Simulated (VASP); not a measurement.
# ZnO in VASP: further runs

Runs on ZnO. Level: r2SCAN. Tasks: relaxation of cell and atoms.

All numbers are computed with VASP 6.6.1; they aren't measurements. Logs are shortened: lines on timing, memory, paths and dates and some standing lists are left out, and cuts for length are marked.

## (1) The cell of the first run

Symmetry: R-3m, No. 166, trigonal system. Conventional cell: a = 2.981 Å, b = 2.981 Å, c = 7.189 Å, α = 90.00°, β = 90.00°, γ = 120.00°. Zn (site symmetry -3m) has 6 O at 2.10 Å within 2.8 Å. Within 2.8 Å of O (site symmetry -3m) lie 6 Zn at 2.10 Å.

## (2) Relaxation of cell and atoms, r2SCAN

POSCAR

```
ZnO
1.0
    1.4904154790      0.8604917780      2.3962612388
   -1.4904154790      0.8604917780      2.3962612388
    0.0000000000     -1.7209835560      2.3962612388
Zn O
1 1
Direct
    0.0000000000      0.0000000000      0.0000000000
    0.5000000000      0.5000000000      0.5000000000
```

INCAR.step1

```
PREC = Accurate
ENCUT = 600
ISMEAR = 0
SIGMA = 0.1
LREAL = False
LASPH = True
NELM = 100
GGA = PE
ALGO = Normal
EDIFF = 1E-4
LWAVE = True
LCHARG = False
```

INCAR.step2

```
PREC = Accurate
ENCUT = 600
EDIFF = 1E-6
ISMEAR = 0
SIGMA = 0.1
LREAL = False
LASPH = True
NELM = 100
ALGO = Normal
ISIF = 3
LWAVE = False
LCHARG = False
METAGGA = R2SCAN
LMIXTAU = True
IBRION = 2
NSW = 80
EDIFFG = -0.05
ISTART = 1
```

KPOINTS

```
regular mesh
0
Gamma
  12 12 12
```

Potentials or basis: VASP PAW PBE potentials, release 64 (Zn, O).

Run with:

```sh
$ cat potpaw_PBE.64/Zn/POTCAR potpaw_PBE.64/O/POTCAR > POTCAR
$ cp INCAR.step1 INCAR
$ mpirun -np 1 vasp_std > vasp.out
$ cp INCAR.step2 INCAR
$ mpirun -np 1 vasp_std > vasp.out
```

OUTCAR:

```text
PREC = Accurate
   ENCUT = 600
   EDIFF = 1E-6
   ISMEAR = 0
   LREAL = False
   LASPH = True
   NELM = 100
   ISIF = 3
   METAGGA = R2SCAN
   IBRION = 2
   NSW = 80
   EDIFFG = -0.05
   ISTART = 1

 ion  position               nearest neighbor table
   1  0.000  0.000  0.000-   2 2.10   2 2.10   2 2.10   2 2.10   2 2.10   2 2.10
   2  0.500  0.500  0.500-   1 2.10   1 2.10   1 2.10   1 2.10   1 2.10   1 2.10

  LATTYP: Found a trigonal (rhomboedric) cell.
 ALAT       =     2.9502291987
 COS(alpha) =     0.4895735320

  Lattice vectors:

 A1 = (   1.4904154790,   0.8604917780,   2.3962612388)
 A2 = (  -1.4904154790,   0.8604917780,   2.3962612388)
 A3 = (   0.0000000000,  -1.7209835560,   2.3962612388)

Analysis of symmetry for initial positions (statically):
=====================================================================
 Subroutine PRICEL returns:
 Original cell was already a primitive cell.

 Routine SETGRP: Setting up the symmetry group for a
 trigonal (rhombohedral) supercell.

 Subroutine GETGRP returns: Found 12 space group operations
 (whereof 12 operations were pure point group operations)
 out of a pool of 12 trial point group operations.

The static configuration has the point symmetry D_3d.

Analysis of symmetry for dynamics (positions and initial velocities):
=====================================================================
 Subroutine PRICEL returns:
 Original cell was already a primitive cell.

 Routine SETGRP: Setting up the symmetry group for a
 trigonal (rhombohedral) supercell.

 Subroutine GETGRP returns: Found 12 space group operations
 (whereof 12 operations were pure point group operations)
 out of a pool of 12 trial point group operations.

The dynamic configuration has the point symmetry D_3d.

 Subroutine INISYM returns: Found 12 space group operations
 (whereof 12 operations are pure point group operations),
 and found     1 'primitive' translations

----------------------------------------------------------------------------------------

                                     Primitive cell

  volume of cell :      18.4391

  direct lattice vectors                    reciprocal lattice vectors
     1.490415479  0.860491778  2.396261239     0.335476924  0.193687692  0.139105590
    -1.490415479  0.860491778  2.396261239    -0.335476924  0.193687692  0.139105590
     0.000000000 -1.720983556  2.396261239     0.000000000 -0.387375384  0.139105590

  length of vectors
     2.950229199  2.950229199  2.950229199     0.411594526  0.411594526  0.411594526

  position of ions in fractional coordinates (direct lattice)
     0.000000000  0.000000000  0.000000000
     0.500000000  0.500000000  0.500000000

  ion indices of the primitive-cell ions
   primitive index   ion index
                 1           1
                 2           2

----------------------------------------------------------------------------------------

 KPOINTS: regular mesh

Automatic generation of k-mesh.
 Grid dimensions read from file:
 generate k-points for:   12   12   12

 Generating k-lattice:

  Cartesian coordinates                     Fractional coordinates (reciprocal lattice)
     0.027956410  0.016140641  0.011592132     0.083333333  0.000000000  0.000000000
    -0.027956410  0.016140641  0.011592132     0.000000000  0.083333333  0.000000000
     0.000000000 -0.032281282  0.011592132     0.000000000  0.000000000  0.083333333

  Length of vectors
     0.034299544  0.034299544  0.034299544

  Shift w.r.t. Gamma in fractional coordinates (k-lattice)
     0.000000000  0.000000000  0.000000000

 Subroutine IBZKPT returns following result:
 ===========================================

 Found    189 irreducible k-points:

 Following reciprocal coordinates:
            Coordinates               Weight
  0.000000  0.000000  0.000000      1.000000
  0.083333  0.000000  0.000000      6.000000
  0.166667  0.000000  0.000000      6.000000
  0.250000  0.000000 -0.000000      6.000000
  0.333333  0.000000 -0.000000      6.000000
  0.416667  0.000000  0.000000      6.000000
[... 16 lines left out ...]
  0.500000  0.166667  0.000000     12.000000
 -0.416667  0.166667 -0.000000     12.000000
 [... further k-points ...]
   k-points           NKPTS =    189   k-points in BZ     NKDIM =    189   number of bands    NBANDS=     13
   number of dos      NEDOS =    301   number of ions     NIONS =      2
   total plane-waves  NPLWV =  13824
   dimension x,y,z NGX =    24 NGY =   24 NGZ =   24
   dimension x,y,z NGXF=    48 NGYF=   48 NGZF=   48
   ions per type =               1   1
   NGX,Y,Z   is equivalent  to a cutoff of  13.52, 13.52, 13.52 a.u.
   NGXF,Y,Z  is equivalent  to a cutoff of  27.05, 27.05, 27.05 a.u.
 SYSTEM =  unknown system
   PREC   = accura    normal or accurate (medium, high low for compatibility)
   ISTART =      1    job   : 0-new  1-cont  2-samecut
   ICHARG =      0    charge: 1-file 2-atom 10-const
   ISPIN  =      1    spin polarized calculation?
   LNONCOLLINEAR =      F non collinear calculations
   LSORBIT =      F    spin-orbit coupling
   LASPH  =      T    aspherical Exc in radial PAW
   ENCUT  =  600.0 eV  44.10 Ry    6.64 a.u.   5.89  5.89  5.89*2*pi/ulx,y,z
   NELM   =    100;   NELMIN=  2; NELMDL=  0     # of ELM steps
   EDIFF  = 0.1E-05   stopping-criterion for ELM
   LREAL  =      F    real-space projection
   EDIFFG = -.5E-01   stopping-criterion for IOM
   NSW    =     80    number of steps for IOM
   IBRION =      2    ionic relax: 0-MD 1-quasi-New 2-CG
   NFREE  =      1    steps in history (QN), initial steepest desc. (CG)
   ISIF   =      3    stress and relaxation
   ISYM   =      2    0-nonsym 1-usesym 2-fastsym
   POTIM  = 0.5000    time-step for ionic-motion
   TEBEG  =    0.0;   TEEND  =   0.0 temperature during run
   PSTRESS=    0.0 pullay stress
   NELECT =      18.0000    total number of electrons
   NUPDOWN=      -1.0000    fix difference up-down
   EMIN   =  10.00;   EMAX   =-10.00  energy-range for DOS
   EFERMI =   0.00;   METHOD = LEGACY
   ISMEAR =     0;   SIGMA  =   0.10  broadening in eV -4-tet -1-fermi 0-gaus
   EFERMI_NEDOS =   21; number of points for ismear=-14 and -15
   IALGO  =     38    algorithm
   IMIX   =      4    mixing-type and parameters
     AMIX     =   0.40;   BMIX     =  1.00
     AMIX_MAG =   1.60;   BMIX_MAG =  1.00
  volume/ion in A,a.u.               =       9.22        62.22
  Fermi-wavevector in a.u.,A,eV,Ry     =   1.623999  3.068914 35.883648  2.637374
  Thomas-Fermi vector in A             =   2.717358
   LORBIT       =      0    0 simple, 1 ext, 2 COOP (PROOUT), +10 PAW based schemes
   METAGGA = R2SCAN    functional components
   LHFCALC =     F    Hartree Fock is set to
   AEXX    =    0.0000 exact exchange contribution
   IVDW    =     0    specifies the selected vdW correction
   LEPSILON=     F    determine dielectric tensor
   LRPA    =     F    only Hartree local field effects (RPA)
 conjugate gradient relaxation of ions
 non-spin polarized calculation
 Gauss-broadening in eV      SIGMA  =   0.10
  energy-cutoff  :      600.00
  volume of cell :       18.44
 maximum number of plane-waves:       632
   NGX = 11   NGY = 11   NGZ = 11

--------------------------------------- Ionic step        1  -------------------------------------------

 number of electron      17.9999993 magnetization

 Free energy of the ion-electron system (eV)
  ---------------------------------------------------
  ext. energy  EPLUGINS =         0.00000000
  ---------------------------------------------------
  free energy    TOTEN  =       -17.90917304 eV

  energy without entropy =      -17.90917304  energy(sigma->0) =      -17.90917304

 E-fermi :   3.4399     XC(G=0): -13.4619

 val. band max:        3.0322003199   @ k =   0.5000   0.0000  -0.0000
 cond. band min:       4.8385075940   @ k =   0.0000   0.0000   0.0000
 fundamental gap:      1.8063072741
 Fermi energy:         3.4398556093

 k-point     1 :       0.0000    0.0000    0.0000
  band No.  band energies     occupation
      1     -17.1029      2.00000
      2      -1.9971      2.00000
      3      -1.9971      2.00000
      4      -1.9725      2.00000
      5      -1.7767      2.00000
      6      -1.7767      2.00000
      7       1.3268      2.00000
      8       1.3268      2.00000
      9       1.4527      2.00000
     10       4.8385      0.00000
     11      22.0178      0.00000
     12      22.0178      0.00000
     13      22.5119      0.00000

 k-point     2 :       0.0833    0.0000    0.0000
  band No.  band energies     occupation
      1     -17.0204      2.00000
      2      -2.0651      2.00000
      3      -2.0224      2.00000
      4      -1.9862      2.00000
      5      -1.8643      2.00000
      6      -1.8593      2.00000
      7       0.7857      2.00000
      8       1.4786      2.00000
      9       1.5801      2.00000
     10       5.4769      0.00000
     11      19.7487      0.00000
[... 484 lines left out ...]
 POSITION                                       TOTAL-FORCE (eV/Angst)
 -----------------------------------------------------------------------------------
      0.00000      1.75292      4.90352        -0.000000      0.000000     -0.000000
      0.00000      0.00000      3.67764         0.000000     -0.000000      0.000000
 -----------------------------------------------------------------------------------
    total drift:                                0.000000      0.000000     -0.000000

  FREE ENERGIE OF THE ION-ELECTRON SYSTEM (eV)
  ---------------------------------------------------
  free  energy   TOTEN  =       -17.9494757579 eV

  energy  without entropy=      -17.9494757579  energy(sigma->0) =      -17.94947576

--------------------------------------- Ionic step        5  -------------------------------------------

 number of electron      18.0000007 magnetization

 Free energy of the ion-electron system (eV)
  ---------------------------------------------------
  ext. energy  EPLUGINS =         0.00000000
  ---------------------------------------------------
  free energy    TOTEN  =       -17.95012665 eV

  energy without entropy =      -17.95012665  energy(sigma->0) =      -17.95012665

 E-fermi :   2.9080     XC(G=0): -13.0819

 val. band max:        2.3819252358   @ k =   0.5000   0.0000  -0.0000
 cond. band min:       3.8923015323   @ k =   0.0000   0.0000   0.0000
 fundamental gap:      1.5103762965
 Fermi energy:         2.9080282551

 k-point     1 :       0.0000    0.0000    0.0000
  band No.  band energies     occupation
      1     -17.1630      2.00000
      2      -2.5253      2.00000
      3      -2.5253      2.00000
      4      -2.5185      2.00000
      5      -2.3373      2.00000
      6      -2.3373      2.00000
      7       0.9563      2.00000
      8       0.9563      2.00000
      9       1.0001      2.00000
     10       3.8923      0.00000
     11      21.1108      0.00000
     12      21.1108      0.00000
     13      21.2788      0.00000

 k-point     2 :       0.0833    0.0000    0.0000
  band No.  band energies     occupation
      1     -17.0887      2.00000
      2      -2.5789      2.00000
      3      -2.5371      2.00000
      4      -2.5264      2.00000
      5      -2.4104      2.00000
      6      -2.4087      2.00000
      7       0.3791      2.00000
      8       1.0764      2.00000
      9       1.1119      2.00000
     10       4.5510      0.00000
     11      18.8460      0.00000
[... 376 lines left out ...]
 POSITION                                       TOTAL-FORCE (eV/Angst)
 -----------------------------------------------------------------------------------
     -0.00000     -1.74968      2.46027        -0.000000      0.000000     -0.000000
     -0.00000      0.00000      3.69040         0.000000     -0.000000      0.000000
 -----------------------------------------------------------------------------------
    total drift:                               -0.000000     -0.000000      0.000000

  FREE ENERGIE OF THE ION-ELECTRON SYSTEM (eV)
  ---------------------------------------------------
  free  energy   TOTEN  =       -17.9501266503 eV

  energy  without entropy=      -17.9501266503  energy(sigma->0) =      -17.95012665

 reached required accuracy - stopping structural energy minimisation
```

It took 6.4 min on 1 thread of AMD EPYC 9R45 (Zen 5), shared host; peak memory 0.17 GiB.

What came out:

* Free energy: -17.9501 eV
* Relaxed volume: 9.78 Å³/atom
* Relaxed cell: a = 3.019 Å, b = 3.019 Å, c = 3.019 Å, α = 60.25°, β = 60.25°, γ = 60.25°
* Space group after relaxing (to 0.1 Å): Fm-3m (No. 225)
* Energy gained by relaxing: 20.5 meV/atom
* Ionic steps: 5
* Pressure after relaxing: -0.1 GPa
* Band gap on the k mesh: 1.51 eV (least direct gap 2.89 eV)

Stress tensor (GPa, compression positive):
```
-0.47  0.00  0.00
 0.00 -0.47  0.00
 0.00  0.00  0.53
```

Step by step:
```csv
step,energy change (eV),largest force (eV/Å),pressure (GPa),volume (Å³)
1,0.0000,0.0000,12.61,18.44
2,-0.0175,0.0000,-7.64,20.44
3,-0.0403,0.0000,0.31,19.53
4,-0.0403,0.0000,-0.18,19.57
5,-0.0410,0.0000,-0.14,19.57
```

Final structure:
```xyz
2
Lattice="1.5153 0.8748 2.4603 -1.5153 0.8748 2.4603 0.0000 -1.7497 2.4603" Properties=species:S:1:pos:R:3 pbc="T T T"
Zn    0.0000   -1.7497    2.4603
O     0.0000    0.0000    3.6904
```

Caveat: the PAW data sets were made with another functional, which shifts forces and pressure a little. A k mesh can miss the band edges.

## (3) Relaxation of cell and atoms, r2SCAN

This run uses another cell than the first one, of 9.70 Å³/atom.

POSCAR

```
ZnO
1.0
    1.5078307840      0.8705465090      2.4620500255
   -1.5078307840      0.8705465090      2.4620500255
    0.0000000000     -1.7410930181      2.4620500255
Zn O
1 1
Direct
    0.0000000000      0.0000000000      0.0000000000
    0.5000000000      0.5000000000      0.5000000000
```

INCAR.step1

```
ALGO     = Normal         # electronic algorithm
EDIFF    = 1E-4           # SCF threshold, eV
ENCUT    = 600            # plane-wave cutoff, eV
GGA      = PE             # functional
ISMEAR   = 0              # smearing method
LASPH    = True           # aspherical terms in the spheres
LCHARG   = False          # write CHGCAR
LREAL    = False          # projectors in reciprocal space
LWAVE    = True           # write WAVECAR
NELM     = 60             # most SCF steps
PREC     = Accurate       # precision mode
SIGMA    = 0.02           # smearing width, eV
```

INCAR.step2

```
ALGO     = Normal         # electronic algorithm
EDIFF    = 1E-7           # SCF threshold, eV
EDIFFG   = -0.01          # ionic threshold
ENCUT    = 600            # plane-wave cutoff, eV
IBRION   = 2              # ionic algorithm
ISIF     = 3              # what is computed and relaxed
ISMEAR   = 0              # smearing method
ISTART   = 1            
LASPH    = True           # aspherical terms in the spheres
LCHARG   = False          # write CHGCAR
LMIXTAU  = True         
LREAL    = False          # projectors in reciprocal space
LWAVE    = False          # write WAVECAR
METAGGA  = R2SCAN         # meta-GGA
NELM     = 60             # most SCF steps
NSW      = 80             # ionic steps
PREC     = Accurate       # precision mode
SIGMA    = 0.02           # smearing width, eV
```

KPOINTS

```
k-points
0
Gamma
  12 12 12
```

Potentials or basis: VASP PAW PBE potentials, release 64 (Zn, O).

Run with:

```sh
$ cat potpaw_PBE.64/Zn/POTCAR potpaw_PBE.64/O/POTCAR > POTCAR
$ cp INCAR.step1 INCAR
$ mpirun -np 1 vasp_std > vasp.out
$ cp INCAR.step2 INCAR
$ mpirun -np 1 vasp_std > vasp.out
```

It took 7.2 min on 1 thread of AMD EPYC 9R45 (Zen 5), shared host; peak memory 0.16 GiB.

The run converged. Its results:

| Quantity | Value |
| --- | --- |
| Free energy | -17.9533 eV |
| Relaxed volume | 9.77 Å³/atom |
| Relaxed cell | a = 3.024 Å, b = 3.024 Å, c = 3.024 Å, α = 60.00°, β = 60.00°, γ = 60.00° |
| Space group after relaxing (to 0.1 Å) | Fm-3m (No. 225) |
| Energy gained by relaxing | 0.2 meV/atom |
| Ionic steps | 4 |
| Pressure after relaxing | 0.0 GPa |
| Band gap on the k mesh | 1.52 eV (least direct gap 2.93 eV) |

The path:
| step | energy change (eV) | largest force (eV/Å) | pressure (GPa) | volume (Å³) |
| --- | --- | --- | --- | --- |
| 1 | 0.0000 | 0.0000 | 1.52 | 19.39 |
| 2 | 0.0000 | 0.0000 | -0.97 | 19.65 |
| 3 | -0.0005 | 0.0000 | 0.39 | 19.51 |
| 4 | -0.0005 | 0.0000 | -0.02 | 19.55 |

Final structure:
```
Zn O
1.0
     1.51190    0.87289    2.46869
    -1.51190    0.87289    2.46869
     0.00000   -1.74579    2.46869
Zn O
1 1
Direct
  0.00000 0.00000 0.00000
  0.50000 0.50000 0.50000
```

Levels at points of the mesh, in eV from the valence-band top:
| k point | band 7 | band 8 | band 9 | band 10 | band 11 | band 12 |
| --- | --- | --- | --- | --- | --- | --- |
| (0.00, 0.00, 0.00) | -1.41 | -1.41 | -1.41 | 1.52 | 18.79 | 18.79 |
| (0.50, 0.00, 0.00) | -3.64 | 0.00 | 0.00 | 6.18 | 10.00 | 13.75 |
| (0.50, 0.50, 0.00) | -4.09 | -2.86 | -2.86 | 5.00 | 11.66 | 11.94 |
| (0.50, 0.50, 0.50) | -3.64 | 0.00 | 0.00 | 6.18 | 10.00 | 13.75 |

Caveat: the PAW data sets were made with another functional, which shifts forces and pressure a little. A k mesh can miss the band edges.
